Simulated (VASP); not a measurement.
# Sn (P6_3/mmc) in VASP: single point with r2SCAN

Aim: the single point of Sn with r2SCAN.

Program: VASP 6.6.1. These are calculated values, not measurements. Logs are shortened: lines on timing, memory, paths and dates and some standing lists are left out, and cuts for length are marked.

### Step 1. The cell of the first run

It takes space group P6_3/mmc (No. 194, hexagonal). Conventional cell: a = 4.451 Å, b = 4.451 Å, c = 7.366 Å, α = 90.00°, β = 90.00°, γ = 120.00°. Within 3.6 Å of Sn (site symmetry 3m) lie 4 Sn at 2.73 to 2.75 Å.

This isn't the form of Sn at room conditions, which is tetragonal (white tin).

### Step 2. Single point, r2SCAN

POSCAR

```
Sn
1.0
    4.4510150819      0.0000000000      0.0000000000
   -2.2255075410      3.8546921336      0.0000000000
    0.0000000000      0.0000000000      7.3664434402
Sn
4
Direct
    0.3333333333      0.6666666667      0.0630908785
    0.6666666667      0.3333333333      0.5630908785
    0.3333333333      0.6666666667      0.4369091215
    0.6666666667      0.3333333333      0.9369091215
```

INCAR.step1

```
ALGO = Normal
EDIFF = 1E-4
ENCUT = 520
GGA = PE
ISMEAR = 0
LASPH = True
LCHARG = False
LREAL = False
LWAVE = True
NBANDS = 36
NELM = 80
PREC = Accurate
SIGMA = 0.1
```

INCAR.step2

```
ALGO = Normal
EDIFF = 1E-6
ENCUT = 520
ISIF = 2
ISMEAR = 0
ISTART = 1
LASPH = True
LCHARG = False
LMIXTAU = True
LREAL = False
LWAVE = False
METAGGA = R2SCAN
NBANDS = 36
NELM = 80
PREC = Accurate
SIGMA = 0.1
```

KPOINTS

```
k-points
0
Gamma
  6 6 4
```

Potentials or basis: VASP PAW PBE potentials, release 64 (Sn_d).

Launch:

```
cat potpaw_PBE.64/Sn_d/POTCAR > POTCAR
cp INCAR.step1 INCAR
mpirun -np 1 vasp_std > vasp.out
cp INCAR.step2 INCAR
mpirun -np 1 vasp_std > vasp.out
```

OUTCAR:

```text
EDIFF = 1E-6
   ENCUT = 520
   ISIF = 2
   ISMEAR = 0
   ISTART = 1
   LASPH = True
   LREAL = False
   METAGGA = R2SCAN
   NELM = 80
   PREC = Accurate

 ion  position               nearest neighbor table
   1  0.333  0.667  0.063-   4 2.73   4 2.73   4 2.73   3 2.75
   2  0.667  0.333  0.563-   3 2.73   3 2.73   3 2.73   4 2.75
   3  0.333  0.667  0.437-   2 2.73   2 2.73   2 2.73   1 2.75
   4  0.667  0.333  0.937-   1 2.73   1 2.73   1 2.73   2 2.75

  LATTYP: Found a hexagonal cell.
 ALAT       =     4.4510150819
 C/A-ratio  =     1.6550030284

  Lattice vectors:

 A1 = (   4.4510150819,   0.0000000000,   0.0000000000)
 A2 = (  -2.2255075410,   3.8546921336,   0.0000000000)
 A3 = (   0.0000000000,   0.0000000000,   7.3664434402)

Analysis of symmetry for initial positions (statically):
=====================================================================
 Subroutine PRICEL returns:
 Original cell was already a primitive cell.

 Routine SETGRP: Setting up the symmetry group for a
 hexagonal supercell.

 Subroutine GETGRP returns: Found 24 space group operations
 (whereof 12 operations were pure point group operations)
 out of a pool of 24 trial point group operations.

The static configuration has the point symmetry D_3d.
 The point group associated with its full space group is D_6h.

Analysis of symmetry for dynamics (positions and initial velocities):
=====================================================================
 Subroutine PRICEL returns:
 Original cell was already a primitive cell.

 Routine SETGRP: Setting up the symmetry group for a
 hexagonal supercell.

 Subroutine GETGRP returns: Found 24 space group operations
 (whereof 12 operations were pure point group operations)
 out of a pool of 24 trial point group operations.

The dynamic configuration has the point symmetry D_3d.
 The point group associated with its full space group is D_6h.

 Subroutine INISYM returns: Found 24 space group operations
 (whereof 12 operations are pure point group operations),
 and found     1 'primitive' translations

----------------------------------------------------------------------------------------

                                     Primitive cell

  volume of cell :     126.3882

  direct lattice vectors                    reciprocal lattice vectors
     4.451015082  0.000000000  0.000000000     0.224667853  0.129712045  0.000000000
    -2.225507541  3.854692134  0.000000000     0.000000000  0.259424090  0.000000000
     0.000000000  0.000000000  7.366443440     0.000000000  0.000000000  0.135750720

  length of vectors
     4.451015082  4.451015082  7.366443440     0.259424090  0.259424090  0.135750720

  position of ions in fractional coordinates (direct lattice)
     0.333333333  0.666666667  0.063090878
     0.666666667  0.333333333  0.563090878
     0.333333333  0.666666667  0.436909122
     0.666666667  0.333333333  0.936909122

  ion indices of the primitive-cell ions
   primitive index   ion index
                 1           1
                 2           2
                 3           3
                 4           4

----------------------------------------------------------------------------------------

 KPOINTS: k-points

Automatic generation of k-mesh.
 Grid dimensions read from file:
 generate k-points for:    6    6    4

 Generating k-lattice:

  Cartesian coordinates                     Fractional coordinates (reciprocal lattice)
     0.037444642  0.021618674  0.000000000     0.166666667 -0.000000000  0.000000000
     0.000000000  0.043237348  0.000000000     0.000000000  0.166666667  0.000000000
     0.000000000  0.000000000  0.033937680     0.000000000  0.000000000  0.250000000

  Length of vectors
     0.043237348  0.043237348  0.033937680

  Shift w.r.t. Gamma in fractional coordinates (k-lattice)
     0.000000000  0.000000000  0.000000000

 Subroutine IBZKPT returns following result:
 ===========================================

 Found     21 irreducible k-points:

 Following reciprocal coordinates:
            Coordinates               Weight
  0.000000  0.000000  0.000000      1.000000
  0.166667  0.000000  0.000000      6.000000
  0.333333  0.000000  0.000000      6.000000
  0.500000  0.000000  0.000000      3.000000
  0.166667  0.166667  0.000000      6.000000
  0.333333  0.166667  0.000000     12.000000
[... 13 lines left out ...]
  0.333333  0.166667  0.500000     12.000000
  0.333333  0.333333  0.500000      2.000000
   k-points           NKPTS =     21   k-points in BZ     NKDIM =     21   number of bands    NBANDS=     36
   number of dos      NEDOS =    301   number of ions     NIONS =      4
   total plane-waves  NPLWV =  72576
   dimension x,y,z NGX =    36 NGY =   36 NGZ =   56
   dimension x,y,z NGXF=    72 NGYF=   72 NGZF=  112
   ions per type =               4
   NGX,Y,Z   is equivalent  to a cutoff of  13.45, 13.45, 12.64 a.u.
   NGXF,Y,Z  is equivalent  to a cutoff of  26.89, 26.89, 25.28 a.u.
 SYSTEM =  unknown system
   PREC   = accura    normal or accurate (medium, high low for compatibility)
   ISTART =      1    job   : 0-new  1-cont  2-samecut
   ICHARG =      0    charge: 1-file 2-atom 10-const
   ISPIN  =      1    spin polarized calculation?
   LNONCOLLINEAR =      F non collinear calculations
   LSORBIT =      F    spin-orbit coupling
   LASPH  =      T    aspherical Exc in radial PAW
   ENCUT  =  520.0 eV  38.22 Ry    6.18 a.u.   8.28  8.28 13.70*2*pi/ulx,y,z
   NELM   =     80;   NELMIN=  2; NELMDL=  0     # of ELM steps
   EDIFF  = 0.1E-05   stopping-criterion for ELM
   LREAL  =      F    real-space projection
[... 7 lines left out ...]
   TEBEG  =    0.0;   TEEND  =   0.0 temperature during run
   PSTRESS=    0.0 pullay stress
   NELECT =      56.0000    total number of electrons
   NUPDOWN=      -1.0000    fix difference up-down
   EMIN   =  10.00;   EMAX   =-10.00  energy-range for DOS
   EFERMI =   0.00;   METHOD = LEGACY
   ISMEAR =     0;   SIGMA  =   0.10  broadening in eV -4-tet -1-fermi 0-gaus
   EFERMI_NEDOS =   21; number of points for ismear=-14 and -15
   IALGO  =     38    algorithm
   IMIX   =      4    mixing-type and parameters
     AMIX     =   0.40;   BMIX     =  1.00
     AMIX_MAG =   1.60;   BMIX_MAG =  1.00
  volume/ion in A,a.u.               =      31.60       213.23
  Fermi-wavevector in a.u.,A,eV,Ry     =   1.248060  2.358491 21.193150  1.557653
  Thomas-Fermi vector in A             =   2.382163
   LORBIT       =      0    0 simple, 1 ext, 2 COOP (PROOUT), +10 PAW based schemes
   METAGGA = R2SCAN    functional components
   LHFCALC =     F    Hartree Fock is set to
   AEXX    =    0.0000 exact exchange contribution
   IVDW    =     0    specifies the selected vdW correction
   LEPSILON=     F    determine dielectric tensor
   LRPA    =     F    only Hartree local field effects (RPA)
 non-spin polarized calculation
 Gauss-broadening in eV      SIGMA  =   0.10
  energy-cutoff  :      520.00
  volume of cell :      126.39
 maximum number of plane-waves:      3436
 NGX is ok and might be reduce to    36
   NGX = 17   NGY = 17   NGZ = 27

 number of electron      56.0000022 magnetization

 Free energy of the ion-electron system (eV)
  ---------------------------------------------------
  ext. energy  EPLUGINS =         0.00000000
  ---------------------------------------------------
  free energy    TOTEN  =       -98.62716381 eV

  energy without entropy =      -98.62597505  energy(sigma->0) =      -98.62656943

 E-fermi :   6.6521     XC(G=0):  -9.9636

 val. band max:        6.6483087378   @ k =   0.0000   0.0000   0.0000
 cond. band min:       6.7824038133   @ k =   0.0000   0.0000   0.0000
 fundamental gap:      0.1340950755
 Fermi energy:         6.6521220061

 k-point     1 :       0.0000    0.0000    0.0000
  band No.  band energies     occupation
      1     -16.1981      2.00000
      2     -16.1981      2.00000
      3     -16.1255      2.00000
      4     -16.1255      2.00000
      5     -16.1199      2.00000
      6     -16.0989      2.00000
[... 28 lines left out ...]
     35      10.5901      0.00000
     36      11.7241      0.00000

 k-point     2 :       0.1667    0.0000    0.0000
  band No.  band energies     occupation
      1     -16.2214      2.00000
      2     -16.2066      2.00000
      3     -16.1451      2.00000
      4     -16.1407      2.00000
      5     -16.1231      2.00000
      6     -16.0677      2.00000
[... 28 lines left out ...]
     35      11.6335      0.00000
     36      11.6430      0.00000

 k-point     3 :       0.3333    0.0000    0.0000
  band No.  band energies     occupation
      1     -16.2332      2.00000
      2     -16.2150      2.00000
      3     -16.1804      2.00000
      4     -16.1598      2.00000
      5     -16.1014      2.00000
      6     -16.0423      2.00000
[... 28 lines left out ...]
     35      12.7338      0.00000
     36      12.7454      0.00000

 k-point     4 :       0.5000    0.0000    0.0000
  band No.  band energies     occupation
      1     -16.2228      2.00000
      2     -16.2166      2.00000
      3     -16.2047      2.00000
      4     -16.1663      2.00000
      5     -16.0759      2.00000
      6     -16.0353      2.00000
[... 28 lines left out ...]
     35      13.2187      0.00000
     36      13.3244      0.00000

 k-point     5 :       0.1667    0.1667    0.0000
  band No.  band energies     occupation
      1     -16.2304      2.00000
      2     -16.2235      2.00000
      3     -16.1683      2.00000
      4     -16.1670      2.00000
      5     -16.0964      2.00000
      6     -16.0439      2.00000
[... 538 lines left out ...]
 k-point    19 :       0.1667    0.1667    0.5000
  band No.  band energies     occupation
      1     -16.1976      2.00000
      2     -16.1976      2.00000
      3     -16.1830      2.00000
      4     -16.1830      2.00000
      5     -16.0871      2.00000
      6     -16.0871      2.00000
[... 28 lines left out ...]
     35      11.6333      0.00000
     36      11.6333      0.00000

 k-point    20 :       0.3333    0.1667    0.5000
  band No.  band energies     occupation
      1     -16.2126      2.00000
      2     -16.2126      2.00000
      3     -16.1821      2.00000
      4     -16.1821      2.00000
      5     -16.0663      2.00000
      6     -16.0663      2.00000
[... 28 lines left out ...]
     35      12.6907      0.00000
     36      12.6907      0.00000

 k-point    21 :       0.3333    0.3333    0.5000
  band No.  band energies     occupation
      1     -16.2275      2.00000
      2     -16.2275      2.00000
      3     -16.1822      2.00000
      4     -16.1822      2.00000
      5     -16.0543      2.00000
      6     -16.0543      2.00000
[... 28 lines left out ...]
     35      12.5343      0.00000
     36      12.5343      0.00000

------------------------ aborting loop because EDIFF is reached ----------------------------------------

  FORCE on cell =-STRESS in cart. coord.  units (eV):
  Direction    XX          YY          ZZ          XY          YZ          ZX
  --------------------------------------------------------------------------------------
  -------------------------------------------------------------------------------------
  Total        5.1855620      5.1855620      4.5660988     -0.0000000      0.0000000     -0.0000000
  in kB       65.7354723     65.7354723     57.8827639     -0.0000000      0.0000000     -0.0000000
  external PRESSURE =      63.1179028 kB  Pullay stress =       0.0000000 kB

 VOLUME and BASIS-vectors are now :
 -----------------------------------------------------------------------------
  energy-cutoff  :      520.00
  volume of cell :      126.39
      direct lattice vectors                 reciprocal lattice vectors
     4.451015082  0.000000000  0.000000000     0.224667853  0.129712045  0.000000000
    -2.225507541  3.854692134  0.000000000     0.000000000  0.259424090  0.000000000
     0.000000000  0.000000000  7.366443440     0.000000000  0.000000000  0.135750720

 POSITION                                       TOTAL-FORCE (eV/Angst)
 -----------------------------------------------------------------------------------
     -0.00000      2.56979      0.46476         0.000000      0.000000      0.070759
      2.22551      1.28490      4.14798        -0.000000     -0.000000      0.070759
     -0.00000      2.56979      3.21847         0.000000      0.000000     -0.070759
      2.22551      1.28490      6.90169         0.000000     -0.000000     -0.070759
 -----------------------------------------------------------------------------------
    total drift:                               -0.000000      0.000000      0.000000

  FREE ENERGIE OF THE ION-ELECTRON SYSTEM (eV)
  ---------------------------------------------------
  free  energy   TOTEN  =       -98.6271638118 eV

  energy  without entropy=      -98.6259750491  energy(sigma->0) =      -98.62656943
```

Wall time 9.4 min (1 thread of Intel Xeon 8259CL, shared host); peak memory 0.31 GiB.

What came out:

```
Free energy   : -98.6272 eV
Pressure      : 6.3 GPa
Largest force : 0.071 eV/Å
```

Forces in eV/Å, atoms in the order of the input:
```
Sn   0.000  0.000  0.071
Sn   0.000  0.000  0.071
Sn   0.000  0.000 -0.071
Sn   0.000  0.000 -0.071
```

Levels at points of the mesh, in eV from the Fermi level:
| k point | band 24 | band 25 | band 26 | band 27 | band 28 | band 29 | band 30 | band 31 | band 32 | band 33 |
| --- | --- | --- | --- | --- | --- | --- | --- | --- | --- | --- |
| (0.00, 0.00, 0.00) | -1.60 | -1.60 | -0.32 | -0.04 | -0.04 | 0.00 | 0.13 | 1.85 | 1.85 | 2.27 |
| (0.50, 0.00, 0.00) | -6.36 | -4.41 | -3.11 | -2.77 | -1.59 | 0.48 | 1.46 | 3.08 | 3.21 | 3.72 |
| (0.00, 0.00, 0.50) | -4.55 | -1.00 | -1.00 | -1.00 | -1.00 | 0.64 | 0.64 | 2.89 | 2.89 | 2.89 |
| (0.50, 0.00, 0.50) | -7.37 | -2.61 | -2.61 | -2.49 | -2.49 | 0.46 | 0.46 | 1.85 | 1.85 | 5.36 |

Caveat: the cell stands under pressure; the PAW data sets were made with another functional, which shifts forces and pressure a little; spin-orbit coupling is left out, which moves the levels of the heavy elements.
